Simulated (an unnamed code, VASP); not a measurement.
Two plane-wave programs on Na

```xyz
2
Lattice="2.2907 1.3226 4.2479 -2.2907 1.3226 4.2479 0.0000 -2.6451 4.2479" Properties=species:S:1:pos:R:3 pbc="T T T"
Na    0.0000    0.0000    2.8997
Na    0.0000    0.0000    9.8440
```

Alike in both runs: task relaxation of cell and atoms; functional r2SCAN; k mesh 6 × 6 × 6; occupations gaussian, width 0.1 eV; no spin polarisation.

```csv
,VASP,unnamed code
version,VASP 6.6.1,unnamed code
potentials or method,"VASP PAW PBE potentials, release 64 (Na_pv)","scalar-relativistic, plane waves, PAW"
plane-wave cutoff (eV),600,500
valence electrons in the cell,14,18
```

VASP gave:

```
gap on the k mesh at the Fermi level, each at its own relaxed structure (eV)  : none
relaxed volume (Å³/atom)                                                      : 37.22
relaxed length of the cell vector where the two differ most in proportion (Å) : 6.478
```

Question: Estimate the unnamed code's values.

Answer: gap on the k mesh at the Fermi level, each at its own relaxed structure (eV): none; relaxed volume (Å³/atom): 37.52; relaxed length of the cell vector where the two differ most in proportion (Å): 6.461.

VASP's potentials were made for PBE, not for r2SCAN. A gap of «none» marks a metal or a gap that the smearing closes. VASP's potentials hold 14 valence electrons a cell and the unnamed code's 18, so a difference there can come from the potentials and not from the codes.
